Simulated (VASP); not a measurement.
# C4N (Cmmm) in VASP: relaxation of cell and atoms with PBE

Aim: the relaxation of cell and atoms of C4N with PBE.

All numbers are computed with VASP 6.6.1; they aren't measurements. Logs are shortened: lines on timing, memory, paths and dates and some standing lists are left out, and cuts for length are marked.

**1. The cell of the first run**

It takes space group Cmmm (No. 65, orthorhombic). The conventional cell has a = 6.183 Å, b = 6.492 Å, c = 2.776 Å, α = 90.00°, β = 90.00°, γ = 90.00°. C (site symmetry m2m) has 2 N at 1.85 Å and 5 C at 2.46 to 2.56 Å within 2.6 Å. Within 2.3 Å of C (site symmetry 2mm) lie 1 N at 1.76 Å. Within 2.3 Å of N (site symmetry mmm) lie 6 C at 1.76 to 1.85 Å.

The cell was generated, and may not be a known phase.

**2. Relaxation of cell and atoms, PBE**

INCAR reads:

```
PREC = Accurate
ENCUT = 1330
EDIFF = 1E-7
ISMEAR = 0
SIGMA = 0.1
LREAL = False
LASPH = True
NELM = 120
ALGO = Normal
ISIF = 3
LWAVE = False
LCHARG = False
GGA = PE
IBRION = 2
NSW = 90
EDIFFG = -0.04
GGA_COMPAT = False
NELMIN = 4
```

KPOINTS reads:

```
regular mesh
0
Gamma
  4 4 6
```

POSCAR reads:

```
C4N
1.0
    3.0913120600     -3.2460922200      0.0000000000
    3.0913120600      3.2460922200      0.0000000000
    0.0000000000      0.0000000000      2.7759038700
C N
4 1
Direct
    0.8105999900      0.1894000100      0.5000000000
    0.1894000100      0.8105999900      0.5000000000
    0.2852000000      0.2852000000      0.0000000000
    0.7148000000      0.7148000000      0.0000000000
    0.0000000000      0.0000000000      0.0000000000
```

Potentials or basis: VASP PAW PBE potentials, release 64 (C_h, N_h).

On the command line:

```console
> cat potpaw_PBE.64/C_h/POTCAR potpaw_PBE.64/N_h/POTCAR > POTCAR
> mpirun -np 1 vasp_std > vasp.out
```

OUTCAR:

```text
PREC = Accurate
   ENCUT = 1330
   EDIFF = 1E-7
   ISMEAR = 0
   LREAL = False
   LASPH = True
   NELM = 120
   ISIF = 3
   GGA = PE
   IBRION = 2
   NSW = 90
   EDIFFG = -0.04
   NELMIN = 4

 ion  position               nearest neighbor table
   1  0.811  0.189  0.500-
   2  0.189  0.811  0.500-
   3  0.285  0.285  0.000-
   4  0.715  0.715  0.000-
   5  0.000  0.000  0.000-

  LATTYP: Found a base centered orthorhombic cell.
 ALAT       =     6.1826241200
 B/A-ratio  =     1.0500694065
 C/A-ratio  =     0.4489847379

  Lattice vectors:

 A1 = (   3.0913120600,  -3.2460922200,   0.0000000000)
 A2 = (   3.0913120600,   3.2460922200,   0.0000000000)
 A3 = (   0.0000000000,   0.0000000000,   2.7759038700)

Analysis of symmetry for initial positions (statically):
=====================================================================
 Subroutine PRICEL returns:
 Original cell was already a primitive cell.

 Routine SETGRP: Setting up the symmetry group for a
 base centered orthorhombic supercell.

 Subroutine GETGRP returns: Found  8 space group operations
 (whereof  8 operations were pure point group operations)
 out of a pool of  8 trial point group operations.

The static configuration has the point symmetry D_2h.

Analysis of symmetry for dynamics (positions and initial velocities):
=====================================================================
 Subroutine PRICEL returns:
 Original cell was already a primitive cell.

 Routine SETGRP: Setting up the symmetry group for a
 base centered orthorhombic supercell.

 Subroutine GETGRP returns: Found  8 space group operations
 (whereof  8 operations were pure point group operations)
 out of a pool of  8 trial point group operations.

The dynamic configuration has the point symmetry D_2h.

 Subroutine INISYM returns: Found  8 space group operations
 (whereof  8 operations are pure point group operations),
 and found     1 'primitive' translations

----------------------------------------------------------------------------------------

                                     Primitive cell

  volume of cell :      55.7106

  direct lattice vectors                    reciprocal lattice vectors
     3.091312060 -3.246092220  0.000000000     0.161743619 -0.154031360  0.000000000
     3.091312060  3.246092220  0.000000000     0.161743619  0.154031360  0.000000000
     0.000000000  0.000000000  2.775903870     0.000000000  0.000000000  0.360243022

  length of vectors
     4.482557858  4.482557858  2.775903870     0.223353214  0.223353214  0.360243022

  position of ions in fractional coordinates (direct lattice)
     0.810599990  0.189400010  0.500000000
     0.189400010  0.810599990  0.500000000
     0.285200000  0.285200000  0.000000000
[... 74 lines left out ...]
   ISTART =      0    job   : 0-new  1-cont  2-samecut
   ICHARG =      2    charge: 1-file 2-atom 10-const
   ISPIN  =      1    spin polarized calculation?
   LNONCOLLINEAR =      F non collinear calculations
   LSORBIT =      F    spin-orbit coupling
   LASPH  =      T    aspherical Exc in radial PAW
   ENCUT  = 1330.0 eV  97.75 Ry    9.89 a.u.  13.33 13.33  8.25*2*pi/ulx,y,z
   NELM   =    120;   NELMIN=  4; NELMDL= -5     # of ELM steps
   EDIFF  = 0.1E-06   stopping-criterion for ELM
   LREAL  =      F    real-space projection
   EDIFFG = -.4E-01   stopping-criterion for IOM
   NSW    =     90    number of steps for IOM
   IBRION =      2    ionic relax: 0-MD 1-quasi-New 2-CG
   NFREE  =      1    steps in history (QN), initial steepest desc. (CG)
   ISIF   =      3    stress and relaxation
   ISYM   =      2    0-nonsym 1-usesym 2-fastsym
   POTIM  = 0.5000    time-step for ionic-motion
   TEBEG  =    0.0;   TEEND  =   0.0 temperature during run
   PSTRESS=    0.0 pullay stress
   NELECT =      21.0000    total number of electrons
   NUPDOWN=      -1.0000    fix difference up-down
   EMIN   =  10.00;   EMAX   =-10.00  energy-range for DOS
   EFERMI =   0.00;   METHOD = LEGACY
   ISMEAR =     0;   SIGMA  =   0.10  broadening in eV -4-tet -1-fermi 0-gaus
   EFERMI_NEDOS =   21; number of points for ismear=-14 and -15
   IALGO  =     38    algorithm
   IMIX   =      4    mixing-type and parameters
     AMIX     =   0.40;   BMIX     =  1.00
     AMIX_MAG =   1.60;   BMIX_MAG =  1.00
  volume/ion in A,a.u.               =      11.14        75.19
  Fermi-wavevector in a.u.,A,eV,Ry     =   1.182593  2.234776 19.028097  1.398526
  Thomas-Fermi vector in A             =   2.318844
   LORBIT       =      0    0 simple, 1 ext, 2 COOP (PROOUT), +10 PAW based schemes
   GGA     = PE    functional components
   LHFCALC =     F    Hartree Fock is set to
   AEXX    =    0.0000 exact exchange contribution
   IVDW    =     0    specifies the selected vdW correction
   LEPSILON=     F    determine dielectric tensor
   LRPA    =     F    only Hartree local field effects (RPA)
 conjugate gradient relaxation of ions
 non-spin polarized calculation
 Gauss-broadening in eV      SIGMA  =   0.10
  energy-cutoff  :     1330.00
  volume of cell :       55.71
 maximum number of plane-waves:      6181
 NGX is ok and might be reduce to    54

--------------------------------------- Ionic step        1  -------------------------------------------

 number of electron      21.0000000 magnetization

 Free energy of the ion-electron system (eV)
  ---------------------------------------------------
  ext. energy  EPLUGINS =         0.00000000
  ---------------------------------------------------
  free energy    TOTEN  =       -23.27379589 eV

  energy without entropy =      -23.25995690  energy(sigma->0) =      -23.26687640

 E-fermi :   3.5794     XC(G=0): -10.4518

 val. band max:        3.5623958752   @ k =   0.2500   0.2500   0.1667
 cond. band min:       3.5797758525   @ k =   0.5000   0.2500   0.0000
 fundamental gap:      0.0173799773
 Fermi energy:         3.5793705051
[... 1343 lines left out ...]
      3     -11.3027      2.00000
      4      -7.4457      2.00000
      5      -6.1034      2.00000
      6      -1.5664      2.00000
      7      -0.5218      2.00000
      8      -0.2779      2.00000
      9      -0.0133      2.00000
     10       1.0457      2.00000
     11       2.4811      2.00000
     12       5.4220      0.00000
     13       6.4371      0.00000
     14       8.9984      0.00000

 [... further k-points ...]

[... ionic steps 4 to 61 ...]

--------------------------------------- Ionic step       62  -------------------------------------------

 number of electron      21.0000000 magnetization

------------------------ aborting loop because EDIFF is reached ----------------------------------------
[... 73 lines left out ...]
--------------------------------------- Ionic step       64  -------------------------------------------

 number of electron      21.0000000 magnetization

 Free energy of the ion-electron system (eV)
  ---------------------------------------------------
  ext. energy  EPLUGINS =         0.00000000
  ---------------------------------------------------
  free energy    TOTEN  =       -34.00319566 eV

  energy without entropy =      -34.00072146  energy(sigma->0) =      -34.00195856

 E-fermi :   3.6391     XC(G=0):  -9.7757

 val. band max:        3.5235937873   @ k =  -0.2500   0.2500   0.5000
 cond. band min:       3.6439206631   @ k =   0.5000   0.5000   0.5000
 fundamental gap:      0.1203268758
 Fermi energy:         3.6390588026
[... 440 lines left out ...]
  FREE ENERGIE OF THE ION-ELECTRON SYSTEM (eV)
  ---------------------------------------------------
  free  energy   TOTEN  =       -34.0031956575 eV

  energy  without entropy=      -34.0007214578  energy(sigma->0) =      -34.00195856

 reached required accuracy - stopping structural energy minimisation
```

OSZICAR:

```text
N       E                     dE             d eps       ncg     rms          rms(c)
DAV:   1     0.112364587008E+03    0.11236E+03   -0.16827E+04   784   0.278E+03
[... 666 lines left out ...]
  61 F= -.34002659E+02 E0= -.34001233E+02  d E =-.111096E-02
       N       E                     dE             d eps       ncg     rms          rms(c)
DAV:   1    -0.340031668971E+02   -0.50834E-03   -0.37463E-02   784   0.198E+00    0.768E-02
DAV:   2    -0.340029551216E+02    0.21178E-03   -0.62604E-04   868   0.221E-01    0.391E-02
DAV:   3    -0.340028958195E+02    0.59302E-04   -0.29378E-04   868   0.118E-01    0.111E-02
DAV:   4    -0.340028942912E+02    0.15283E-05   -0.14901E-05  1032   0.370E-02    0.441E-03
DAV:   5    -0.340028936241E+02    0.66708E-06   -0.23106E-06  1006   0.139E-02    0.166E-03
DAV:   6    -0.340028935440E+02    0.80139E-07   -0.44029E-07   968   0.614E-03
  62 F= -.3
```

CONTCAR:

```text
C4N
   1.00000000000000
     2.3823710619509577   -4.1762389859626055    0.0000000000000000
     2.3823710619509577    4.1762389859626055    0.0000000000000000
     0.0000000000000000    0.0000000000000000    2.5595502415590099
  C               N
     4     1
Direct
     0.5834603031647418    0.4165396968352580    0.5000000000000000
     0.4165396968352580    0.5834603031647418    0.5000000000000000
     0.2626823379343007    0.2626823379343007    0.0000000000000000
     0.7373176620656992    0.7373176620656992    0.0000000000000000
     0.0000000000000000    0.0000000000000000    0.0000000000000000

  0.00000000E+00  0.00000000E+00  0.00000000E+00
  0.00000000E+00  0.00000000E+00  0.00000000E+00
  0.00000000E+00  0.00000000E+00  0.00000000E+00
  0.00000000E+00  0.00000000E+00  0.00000000E+00
  0.00000000E+00  0.00000000E+00  0.00000000E+00
```

Run time: 82 min. Hardware: 1 thread of Intel Xeon Platinum 8375C at 2.90GHz (Ice Lake), shared host; peak memory 0.36 GiB.

Results:

```
Free energy                           : -34.0032 eV
Relaxed volume                        : 10.19 Å³/atom
Relaxed cell                          : a = 4.808 Å, b = 4.808 Å, c = 2.560 Å, α = 90.00°, β = 90.00°, γ = 120.59°
Space group after relaxing (to 0.1 Å) : Cmmm (No. 65)
Pressure after relaxing               : 0.2 GPa
Largest force after relaxing          : 0.036 eV/Å
Band gap on the k mesh                : zero (an odd number of electrons rules out a gap without spin polarisation)
```

Forces in eV/Å, atoms in the order of the input:
```
C    0.000 -0.027  0.000
C    0.000  0.027  0.000
C   -0.036  0.000  0.000
C    0.036  0.000  0.000
N    0.000  0.000  0.000
```

Stress tensor (GPa, compression positive):
```
0.26 0.00 0.00
0.00 0.13 0.00
0.00 0.00 0.20
```

Final structure:
```yaml
crystal:
  lattice:
    - [2.38237, -4.17624, 0.00000]
    - [2.38237, 4.17624, 0.00000]
    - [0.00000, 0.00000, 2.55955]
  atoms:
    - { symbol: C, position: [0.58346, 0.41654, 0.50000] }
    - { symbol: C, position: [0.41654, 0.58346, 0.50000] }
    - { symbol: C, position: [0.26268, 0.26268, 0.00000] }
    - { symbol: C, position: [0.73732, 0.73732, 0.00000] }
    - { symbol: N, position: [0.00000, 0.00000, 0.00000] }
```

Levels at points of the mesh, in eV from the Fermi level:
| k point | band 9 | band 10 | band 11 | band 12 | band 13 | band 14 |
| --- | --- | --- | --- | --- | --- | --- |
| (0.00, 0.00, 0.00) | -3.61 | -0.92 | 0.85 | 1.30 | 5.36 | 6.50 |
| (0.50, 0.00, 0.00) | -3.08 | 0.84 | 1.40 | 2.52 | 5.33 | 5.96 |
| (0.50, 0.50, 0.00) | -2.84 | -0.93 | 1.13 | 1.30 | 5.27 | 5.28 |
| (0.00, 0.00, 0.50) | -2.85 | -1.41 | -1.08 | -0.23 | 2.37 | 6.92 |
| (0.50, 0.00, 0.50) | -4.00 | -2.94 | -1.47 | 1.46 | 2.41 | 5.01 |
| (0.50, 0.50, 0.50) | -2.89 | -0.91 | -0.79 | 0.00 | 2.88 | 6.97 |

Caveat: the k points lie up to 0.41 Å⁻¹ apart in the final cell, too coarse for converged energies and pressures of a metal; an odd number of electrons without spin polarisation forces a metal; a magnetic or distorted state may lie lower.

The gap in the log of VASP goes by the Fermi energy; the results here count the filled bands.